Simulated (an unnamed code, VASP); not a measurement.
**OsPd in VASP and in the unnamed code**

Contents of POSCAR:

```
OsPd
1.0
    3.0474099161      0.0000000000      0.0000000000
    0.0000000000      3.0474099161      0.0000000000
    0.0000000000      0.0000000000      3.0474099161
Pd Os
1 1
Direct
    0.5000000000      0.5000000000      0.5000000000
    0.0000000000      0.0000000000      0.0000000000
```

Contents of INCAR.step1:

```
SYSTEM = OsPd
PREC = Accurate
ENCUT = 600
ISMEAR = 0
SIGMA = 0.1
LREAL = .False.
LASPH = .True.
NELM = 100
GGA = PE
ALGO = Normal
EDIFF = 1E-4
LWAVE = .True.
LCHARG = .False.
```

INCAR.step2

```
SYSTEM = OsPd
PREC = Accurate
ENCUT = 600
EDIFF = 1E-7
ISMEAR = 0
SIGMA = 0.1
LREAL = .False.
LASPH = .True.
NELM = 100
ALGO = Normal
ISIF = 3
LWAVE = .False.
LCHARG = .False.
METAGGA = R2SCAN
LMIXTAU = .True.
IBRION = 2
NSW = 90
EDIFFG = -0.04
ISTART = 1
```

File KPOINTS:

```
regular mesh
0
Gamma
  6 6 6
  0 0 0
```

Input for the unnamed code:

```yaml
crystal:
  lattice:
    - [3.0474099161, 0.0, 0.0]
    - [0.0, 3.0474099161, 0.0]
    - [0.0, 0.0, 3.0474099161]
  atoms:
    - { symbol: Pd, position: [0.5, 0.5, 0.5] }
    - { symbol: Os, position: [0.0, 0.0, 0.0] }
basis:
  ecutwfc: 500
kpoints:
  mp_grid: { grid: [6, 6, 6] }
hamiltonian:
  xc: r2scan
scf:
  occupations: { method: gaussian, width: 0.1 }
  lower_state_search: "off"
output:
  forces: true
  stress: true
  eigenvalues: true
relax:
  adjacent_minimum: "off"
  f_tol: 0.04
  max_steps: 70
  cell: { stress_tol: 0.4 }
```

Alike in both runs: task relaxation of cell and atoms; functional r2SCAN; k mesh 6 × 6 × 6; occupations gaussian, width 0.1 eV; no spin polarisation.

|  | VASP | unnamed code |
| --- | --- | --- |
| version | VASP 6.6.1 | unnamed code |
| potentials or method | VASP PAW PBE potentials, release 64 (Pd, Os) | scalar-relativistic, plane waves, PAW |
| plane-wave cutoff (eV) | 600 | 500 |
| valence electrons in the cell | 18 | 34 |

The unnamed code gave:

```
gap on the k mesh at the Fermi level, each at its own relaxed structure (eV)  : none
relaxed volume (Å³/atom)                                                      : 14.52
relaxed length of the cell vector where the two differ most in proportion (Å) : 3.074
```

Estimate VASP's values.

gap on the k mesh at the Fermi level, each at its own relaxed structure (eV): none; relaxed volume (Å³/atom): 14.57; relaxed length of the cell vector where the two differ most in proportion (Å): 3.077.

VASP's potentials were made for PBE, not for r2SCAN. A gap of «none» marks a metal or a gap that the smearing closes. VASP's potentials hold 18 valence electrons a cell and the unnamed code's 34, so a difference there can come from the potentials and not from the codes.

Neither program's run includes spin-orbit coupling.

How long it took:

|  | VASP | unnamed code |
| --- | --- | --- |
| wall time | not given | 15 s |
| run on | 1 core | 1 thread |
| processor | AMD EPYC 7R13 (Zen 3) | Intel Xeon at 2.7 GHz |
| launch command | `mpirun -np 1 vasp_std > vasp.out` | `dft run input.yaml --threads 1 --pin off --max-ram 2560MiB --backend cpu --events-out ev --progress --plain --runs-dir out` |

Each time is that of a single run on a host shared with other jobs, which can slow it. The unnamed code's time covers its whole relaxation, of 5 steps. The unnamed code was a development build. These times show the scale of the cost.
